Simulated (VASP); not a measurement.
# LiF (Fm-3m) in VASP: notebook

The runs below take LiF through single point, with PBE.

Everything below comes from runs of VASP 6.6.1. Logs are shortened: lines on timing, memory, paths and dates and some standing lists are left out, and cuts for length are marked.

**1. The cell of the first run**

Symmetry: Fm-3m, No. 225, cubic system. Conventional cell: a = 4.147 Å, b = 4.147 Å, c = 4.147 Å, α = 90.00°, β = 90.00°, γ = 90.00°. Li (site symmetry m-3m) has 6 F at 2.07 Å within 2.7 Å. Within 2.7 Å of F (site symmetry m-3m) lie 6 Li at 2.07 Å.

**2. Single point, PBE (8.92 Å³/atom)**

Input file INCAR:

```
SYSTEM = LiF
  PREC = Accurate
  ENCUT = 750
  EDIFF = 1E-6
  ISMEAR = 0
  SIGMA = 0.02
  LREAL = .FALSE.
  LASPH = .TRUE.
  NELM = 120
  ALGO = Normal
  ISIF = 2
  LWAVE = .FALSE.
  LCHARG = .FALSE.
  GGA = PE
  NBANDS = 12
  GGA_COMPAT = .FALSE.
```

Input file KPOINTS:

```
Automatic mesh
0
G
  10 10 10
  0 0 0
```

Input file POSCAR:

```
LiF
1.0
    0.0000000000      2.0736545649      2.0736545649
    2.0736545649      0.0000000000      2.0736545649
    2.0736545649      2.0736545649      0.0000000000
Li F
1 1
Direct
    0.0000000000      0.0000000000      0.0000000000
    0.5000000000      0.5000000000      0.5000000000
```

Potentials or basis: VASP PAW PBE potentials, release 64 (Li_sv, F).

Run with:

```console
cat potpaw_PBE.64/Li_sv/POTCAR potpaw_PBE.64/F/POTCAR > POTCAR
mpirun -np 1 vasp_std > vasp.out
```

OUTCAR:

```text
SYSTEM = LiF
   PREC = Accurate
   ENCUT = 750
   EDIFF = 1E-6
   ISMEAR = 0
   LREAL = .FALSE.
   LASPH = .TRUE.
   NELM = 120
   ISIF = 2
   GGA = PE

 ion  position               nearest neighbor table
   1  0.000  0.000  0.000-   2 2.07   2 2.07   2 2.07   2 2.07   2 2.07   2 2.07
   2  0.500  0.500  0.500-   1 2.07   1 2.07   1 2.07   1 2.07   1 2.07   1 2.07

  LATTYP: Found a face centered cubic cell.
 ALAT       =     4.1473091298

  Lattice vectors:

 A1 = (   0.0000000000,   2.0736545649,   2.0736545649)
 A2 = (   2.0736545649,   0.0000000000,   2.0736545649)
 A3 = (   2.0736545649,   2.0736545649,   0.0000000000)

Analysis of symmetry for initial positions (statically):
=====================================================================
 Subroutine PRICEL returns:
 Original cell was already a primitive cell.

 Routine SETGRP: Setting up the symmetry group for a
 face centered cubic supercell.

 Subroutine GETGRP returns: Found 48 space group operations
 (whereof 48 operations were pure point group operations)
 out of a pool of 48 trial point group operations.

The static configuration has the point symmetry O_h .

Analysis of symmetry for dynamics (positions and initial velocities):
=====================================================================
 Subroutine PRICEL returns:
 Original cell was already a primitive cell.

 Routine SETGRP: Setting up the symmetry group for a
 face centered cubic supercell.

 Subroutine GETGRP returns: Found 48 space group operations
 (whereof 48 operations were pure point group operations)
 out of a pool of 48 trial point group operations.

The dynamic configuration has the point symmetry O_h .

 Subroutine INISYM returns: Found 48 space group operations
 (whereof 48 operations are pure point group operations),
 and found     1 'primitive' translations

----------------------------------------------------------------------------------------

                                     Primitive cell

  volume of cell :      17.8336

  direct lattice vectors                    reciprocal lattice vectors
     0.000000000  2.073654565  2.073654565    -0.241120198  0.241120198  0.241120198
     2.073654565  0.000000000  2.073654565     0.241120198 -0.241120198  0.241120198
     2.073654565  2.073654565  0.000000000     0.241120198  0.241120198 -0.241120198

  length of vectors
     2.932590409  2.932590409  2.932590409     0.417632434  0.417632434  0.417632434

  position of ions in fractional coordinates (direct lattice)
     0.000000000  0.000000000  0.000000000
     0.500000000  0.500000000  0.500000000

  ion indices of the primitive-cell ions
   primitive index   ion index
                 1           1
                 2           2

----------------------------------------------------------------------------------------

 KPOINTS: Automatic mesh

Automatic generation of k-mesh.
 Grid dimensions read from file:
 generate k-points for:   10   10   10

 Generating k-lattice:

  Cartesian coordinates                     Fractional coordinates (reciprocal lattice)
    -0.024112020  0.024112020  0.024112020     0.100000000  0.000000000  0.000000000
     0.024112020 -0.024112020  0.024112020     0.000000000  0.100000000  0.000000000
     0.024112020  0.024112020 -0.024112020     0.000000000  0.000000000  0.100000000

  Length of vectors
     0.041763243  0.041763243  0.041763243

  Shift w.r.t. Gamma in fractional coordinates (k-lattice)
     0.000000000  0.000000000  0.000000000

 Subroutine IBZKPT returns following result:
 ===========================================

 Found     47 irreducible k-points:

 Following reciprocal coordinates:
            Coordinates               Weight
  0.000000  0.000000  0.000000      1.000000
  0.100000  0.000000  0.000000      8.000000
  0.200000  0.000000  0.000000      8.000000
  0.300000  0.000000  0.000000      8.000000
  0.400000  0.000000  0.000000      8.000000
  0.500000  0.000000  0.000000      4.000000
[... 16 lines left out ...]
  0.300000  0.300000  0.000000      6.000000
  0.400000  0.300000  0.000000     24.000000
 [... further k-points ...]
   k-points           NKPTS =     47   k-points in BZ     NKDIM =     47   number of bands    NBANDS=     12
   number of dos      NEDOS =    301   number of ions     NIONS =      2
   total plane-waves  NPLWV =  21952
   dimension x,y,z NGX =    28 NGY =   28 NGZ =   28
   dimension x,y,z NGXF=    56 NGYF=   56 NGZF=   56
   ions per type =               1   1
   NGX,Y,Z   is equivalent  to a cutoff of  15.87, 15.87, 15.87 a.u.
   NGXF,Y,Z  is equivalent  to a cutoff of  31.75, 31.75, 31.75 a.u.
 SYSTEM =  LiF
   PREC   = accura    normal or accurate (medium, high low for compatibility)
   ISTART =      0    job   : 0-new  1-cont  2-samecut
   ICHARG =      2    charge: 1-file 2-atom 10-const
   ISPIN  =      1    spin polarized calculation?
   LNONCOLLINEAR =      F non collinear calculations
   LSORBIT =      F    spin-orbit coupling
   LASPH  =      T    aspherical Exc in radial PAW
   ENCUT  =  750.0 eV  55.12 Ry    7.42 a.u.   6.55  6.55  6.55*2*pi/ulx,y,z
   NELM   =    120;   NELMIN=  2; NELMDL= -5     # of ELM steps
   EDIFF  = 0.1E-05   stopping-criterion for ELM
   LREAL  =      F    real-space projection
   EDIFFG = 0.1E-04   stopping-criterion for IOM
   NSW    =      0    number of steps for IOM
   IBRION =     -1    ionic relax: 0-MD 1-quasi-New 2-CG
   NFREE  =      0    steps in history (QN), initial steepest desc. (CG)
   ISIF   =      2    stress and relaxation
   ISYM   =      2    0-nonsym 1-usesym 2-fastsym
   POTIM  = 0.5000    time-step for ionic-motion
   TEBEG  =    0.0;   TEEND  =   0.0 temperature during run
   PSTRESS=    0.0 pullay stress
   NELECT =      10.0000    total number of electrons
   NUPDOWN=      -1.0000    fix difference up-down
   EMIN   =  10.00;   EMAX   =-10.00  energy-range for DOS
   EFERMI =   0.00;   METHOD = LEGACY
   ISMEAR =     0;   SIGMA  =   0.02  broadening in eV -4-tet -1-fermi 0-gaus
   EFERMI_NEDOS =   21; number of points for ismear=-14 and -15
   IALGO  =     38    algorithm
   IMIX   =      4    mixing-type and parameters
     AMIX     =   0.40;   BMIX     =  1.00
     AMIX_MAG =   1.60;   BMIX_MAG =  1.00
  volume/ion in A,a.u.               =       8.92        60.17
  Fermi-wavevector in a.u.,A,eV,Ry     =   1.349983  2.551099 24.796007  1.822455
  Thomas-Fermi vector in A             =   2.477525
   LORBIT       =      0    0 simple, 1 ext, 2 COOP (PROOUT), +10 PAW based schemes
   GGA     = PE    functional components
   LHFCALC =     F    Hartree Fock is set to
   AEXX    =    0.0000 exact exchange contribution
   IVDW    =     0    specifies the selected vdW correction
   LEPSILON=     F    determine dielectric tensor
   LRPA    =     F    only Hartree local field effects (RPA)
 non-spin polarized calculation
 Gauss-broadening in eV      SIGMA  =   0.02
  energy-cutoff  :      750.00
  volume of cell :       17.83
 maximum number of plane-waves:       869
 NGX is ok and might be reduce to    28

 number of electron      10.0000000 magnetization

 number of electron       9.9999998 magnetization

 Free energy of the ion-electron system (eV)
  ---------------------------------------------------
  ext. energy  EPLUGINS =         0.00000000
  ---------------------------------------------------
  free energy    TOTEN  =        -9.63255668 eV

  energy without entropy =       -9.63255668  energy(sigma->0) =       -9.63255668

 E-fermi :  -1.4383     XC(G=0):  -9.5653

 val. band max:       -1.5279416618   @ k =   0.0000   0.0000   0.0000
 cond. band min:       6.8122821142   @ k =   0.0000   0.0000   0.0000
 fundamental gap:      8.3402237761
 Fermi energy:        -1.4383433247

 k-point     1 :       0.0000    0.0000    0.0000
  band No.  band energies     occupation
      1     -42.6491      2.00000
      2     -21.2719      2.00000
      3      -1.5279      2.00000
      4      -1.5279      2.00000
      5      -1.5279      2.00000
      6       6.8123      0.00000
      7      21.3054      0.00000
      8      21.3054      0.00000
      9      21.3054      0.00000
     10      21.9443      0.00000
     11      21.9443      0.00000
     12      21.9443      0.00000

 k-point     2 :       0.1000    0.0000    0.0000
  band No.  band energies     occupation
      1     -42.6453      2.00000
      2     -21.2383      2.00000
      3      -1.7902      2.00000
      4      -1.5479      2.00000
      5      -1.5479      2.00000
      6       7.1059      0.00000
      7      18.9189      0.00000
      8      20.2136      0.00000
      9      20.2136      0.00000
     10      22.7970      0.00000
     11      22.8747      0.00000
     12      22.8747      0.00000

 k-point     3 :       0.2000    0.0000    0.0000
  band No.  band energies     occupation
      1     -42.6353      2.00000
      2     -21.1486      2.00000
      3      -2.4150      2.00000
      4      -1.5993      2.00000
      5      -1.5993      2.00000
      6       7.7809      0.00000
      7      16.5265      0.00000
      8      18.8295      0.00000
      9      18.8295      0.00000
     10      23.6727      0.00000
     11      24.1612      0.00000
     12      24.1612      0.00000
[... 286 lines left out ...]
 k-point    23 :       0.3000    0.3000    0.0000
  band No.  band energies     occupation
      1     -42.6155      2.00000
      2     -20.9210      2.00000
      3      -3.2288      2.00000
      4      -2.1075      2.00000
      5      -2.1075      2.00000
      6       9.9260      0.00000
      7      15.9076      0.00000
      8      16.6212      0.00000
      9      17.9309      0.00000
     10      17.9309      0.00000
     11      30.9415      0.00000
     12      31.6324      0.00000

 k-point    24 :       0.4000    0.3000    0.0000
  band No.  band energies     occupation
      1     -42.6081      2.00000
      2     -20.8308      2.00000
      3      -3.5878      2.00000
      4      -2.2925      2.00000
      5      -2.1940      2.00000
      6      10.7562      0.00000
      7      14.7167      0.00000
      8      16.0859      0.00000
      9      17.6853      0.00000
     10      18.7494      0.00000
     11      30.4395      0.00000
     12      31.8603      0.00000

 [... further k-points ...]

------------------------ aborting loop because EDIFF is reached ----------------------------------------

  FORCE on cell =-STRESS in cart. coord.  units (eV):
  Direction    XX          YY          ZZ          XY          YZ          ZX
  --------------------------------------------------------------------------------------
  -------------------------------------------------------------------------------------
  Total       -0.4523602     -0.4523602     -0.4523602      0.0000000      0.0000000      0.0000000
  in kB      -40.6401895    -40.6401895    -40.6401895      0.0000000      0.0000000      0.0000000
  external PRESSURE =     -40.6401895 kB  Pullay stress =       0.0000000 kB

 VOLUME and BASIS-vectors are now :
 -----------------------------------------------------------------------------
  energy-cutoff  :      750.00
  volume of cell :       17.83
      direct lattice vectors                 reciprocal lattice vectors
     0.000000000  2.073654565  2.073654565    -0.241120198  0.241120198  0.241120198
     2.073654565  0.000000000  2.073654565     0.241120198 -0.241120198  0.241120198
     2.073654565  2.073654565  0.000000000     0.241120198  0.241120198 -0.241120198

 POSITION                                       TOTAL-FORCE (eV/Angst)
 -----------------------------------------------------------------------------------
      0.00000      0.00000      0.00000         0.000000     -0.000000      0.000000
      2.07365      2.07365      2.07365        -0.000000      0.000000     -0.000000
 -----------------------------------------------------------------------------------
    total drift:                                0.000000      0.000000      0.000000

  FREE ENERGIE OF THE ION-ELECTRON SYSTEM (eV)
  ---------------------------------------------------
  free  energy   TOTEN  =        -9.6325566771 eV

  energy  without entropy=       -9.6325566771  energy(sigma->0) =       -9.63255668
```

Wall time 14 s (1 thread of Intel Xeon Platinum 8259CL at 2.50GHz (Skylake/Cascade Lake), shared host); peak memory 0.15 GiB.

What came out:

```
Free energy            : -9.6326 eV
Pressure               : -4.1 GPa
Band gap on the k mesh : 8.34 eV
```

Caveat: the cell stands under tension. A k mesh can miss the band edges.

(Part 1 of 2 ends here.)
